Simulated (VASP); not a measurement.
Li33F31 (a cell with a defect): single point with PBEsol

System: Li33F31 (a cell with a defect).

```xyz
64
Lattice="8.0152 0.0000 0.0000 0.0000 8.0152 0.0000 0.0000 0.0000 8.0152" Properties=species:S:1:pos:R:3 pbc="T T T"
F     1.9912    0.0173    7.9990
F     1.9910    7.9750    3.9939
F     1.9857    4.0251    0.0422
F     5.9998    0.0104    8.0032
F     5.9939    0.0199    3.9941
F     5.9924    4.0203    7.9953
F     6.0514    4.0238    3.9902
F     8.0067    2.0317    8.0038
F     0.0156    2.0621    3.9807
F     8.0124    6.0123    8.0010
F     0.0310    5.9813    3.9939
F     3.9969    2.0152    0.0053
F     3.9226    2.0904    3.9648
F     3.9790    6.0179    8.0001
F     3.9539    5.9982    3.9793
F     0.0014    0.0153    2.0048
F     8.0075    0.0147    5.9857
F     0.0317    4.0225    2.0357
F     0.0065    4.0356    5.9579
F     3.9822    0.0141    1.9982
F     3.9952    8.0074    5.9967
F     3.9565    4.0349    2.0071
F     3.9278    4.0523    5.9372
F     1.9777    2.0586    2.0079
F     1.9609    2.0782    5.9456
F     1.9903    5.9803    2.0361
F     1.9752    6.0048    5.9584
F     5.9997    2.0315    1.9987
F     6.0164    2.0172    5.9963
F     5.9980    6.0129    2.0001
F     5.9954    6.0174    5.9828
Li    2.9391    3.0650    4.9599
Li    7.9874    0.0142    7.9998
Li    7.9433    7.9783    4.0002
Li    7.9402    4.0207    0.0371
Li    7.8344    4.0342    3.9867
Li    4.0118    7.9964    0.0224
Li    4.0151    8.0056    3.9846
Li    4.0123    4.0255    0.0078
Li    4.3580    4.2349    3.7683
Li    1.9846    1.9972    0.0070
Li    1.7750    1.6501    3.7653
Li    1.9866    6.0871    0.0390
Li    1.9798    6.1932    3.9845
Li    6.0305    1.9992    0.0186
Li    6.0228    1.9981    3.9885
Li    5.9996    6.0391    8.0028
Li    6.0471    6.0851    3.9900
Li    1.9966    7.9755    1.9293
Li    1.9804    8.0088    6.0196
Li    1.9840    4.0332    1.8232
Li    1.7618    4.2494    6.3683
Li    5.9973    0.0148    1.9768
Li    6.0338    7.9975    6.0135
Li    6.0464    4.0206    1.9289
Li    6.0197    4.0252    6.0162
Li    7.9700    2.0159    1.9577
Li    7.9827    2.0135    6.0045
Li    7.9990    6.0304    1.9878
Li    7.9678    6.0596    6.0002
Li    4.0017    2.0140    1.9672
Li    4.2016    1.8062    6.2058
Li    3.9973    6.0556    1.9582
Li    3.9959    6.0464    5.9998
```

```json
{
  "Program": "VASP 6.6.1",
  "Task": "single point",
  "Functional": "PBEsol",
  "Potentials or basis": "VASP PAW PBE potentials, release 64 (F, Li_sv)",
  "Cutoff": "520 eV",
  "k mesh": "1 × 1 × 1, shifted",
  "Occupations": "fermi-dirac, width 0.05 eV",
  "Spin": "collinear spin",
  "Dipole correction": "no",
  "Charge": "3",
  "Further INCAR settings": "LREAL = Auto; ALGO = Normal; EDIFF = 1e-06; NBANDS = 200; ISYM = 0; NELECT = 313.0"
}
```

- Largest force: 0.067 eV/Å
- Net moment: 0.00 μB per cell
- Valence electrons inside the program's atomic spheres: F 6.11, 6.14, 6.10 (each value once); Li 2.16, 2.07, 2.08, 2.06, 2.11, 2.09 (each value once)

Forces on the atoms (eV/Å):
```
F    0.000  0.001 -0.006
F    0.000 -0.025  0.000
F    0.005 -0.005  0.019
F   -0.001  0.011  0.000
F   -0.003  0.000  0.002
F    0.002 -0.005  0.003
F    0.024 -0.004  0.003
F    0.001 -0.006 -0.013
F   -0.021 -0.005  0.011
F    0.010  0.001  0.000
F    0.004 -0.002  0.001
F   -0.005  0.003  0.018
F    0.037 -0.043 -0.036
F    0.002  0.003  0.009
F   -0.007  0.023 -0.006
F   -0.001 -0.005  0.000
F    0.005  0.002 -0.001
F    0.003  0.008  0.003
F   -0.014 -0.003 -0.003
F    0.001  0.004  0.004
F   -0.004 -0.006 -0.003
F   -0.004 -0.002 -0.016
F    0.027  0.015  0.027
F    0.010 -0.001 -0.018
F   -0.025 -0.036  0.030
F    0.000 -0.002  0.004
F   -0.006  0.022 -0.008
F   -0.013 -0.005 -0.002
F    0.019 -0.001 -0.002
F    0.000  0.000  0.011
F    0.011  0.005  0.001
Li  -0.036  0.051 -0.024
Li   0.018  0.008  0.004
Li   0.000  0.012 -0.011
Li  -0.005 -0.008  0.002
Li   0.031 -0.012 -0.007
Li  -0.023 -0.009 -0.012
Li   0.003  0.002  0.010
Li   0.009  0.017 -0.017
Li  -0.043 -0.018  0.037
Li  -0.010 -0.003  0.001
Li   0.016  0.052  0.017
Li   0.020 -0.003 -0.012
Li   0.010 -0.038  0.008
Li   0.002  0.027  0.002
Li  -0.002  0.001 -0.008
Li  -0.017 -0.021 -0.016
Li  -0.012 -0.002  0.017
Li  -0.010  0.016 -0.001
Li   0.010  0.003  0.004
Li  -0.007 -0.014  0.035
Li   0.035 -0.021 -0.048
Li   0.002  0.005  0.017
Li  -0.014 -0.010 -0.018
Li   0.004 -0.005 -0.005
Li  -0.016  0.018  0.007
Li   0.008  0.005  0.006
Li   0.001  0.003 -0.005
Li   0.002 -0.008  0.003
Li  -0.003 -0.007 -0.004
Li  -0.008  0.002  0.007
Li  -0.022  0.028 -0.024
Li  -0.003 -0.003 -0.003
Li   0.006 -0.012  0.005
```

Levels at points of the mesh, in eV from the Fermi level:
Spin up:
| k point | band 153 | band 154 | band 155 | band 156 | band 157 | band 158 | band 159 | band 160 | band 161 | band 162 |
| --- | --- | --- | --- | --- | --- | --- | --- | --- | --- | --- |
| (0.25, 0.25, 0.25) | -0.14 | -0.13 | -0.13 | -0.09 | -0.08 | 6.65 | 9.69 | 10.22 | 10.24 | 10.57 |
Spin down:
| k point | band 154 | band 155 | band 156 | band 157 | band 158 | band 159 | band 160 | band 161 |
| --- | --- | --- | --- | --- | --- | --- | --- | --- |
| (0.25, 0.25, 0.25) | -0.13 | -0.13 | -0.09 | -0.08 | 6.64 | 9.69 | 10.22 | 10.24 |

Wall time 21 min on 1 thread of Intel(R) Xeon(R) Processor (Emerald Rapids), on a shared host, peak memory 0.95 GiB.

Caveat: the cell carries a net charge on a neutralising background, which shifts energy and pressure; the cell is charged against a uniform background, so pressure and absolute levels hang on convention; the PAW data sets were made with another functional, which shifts forces and pressure a little.
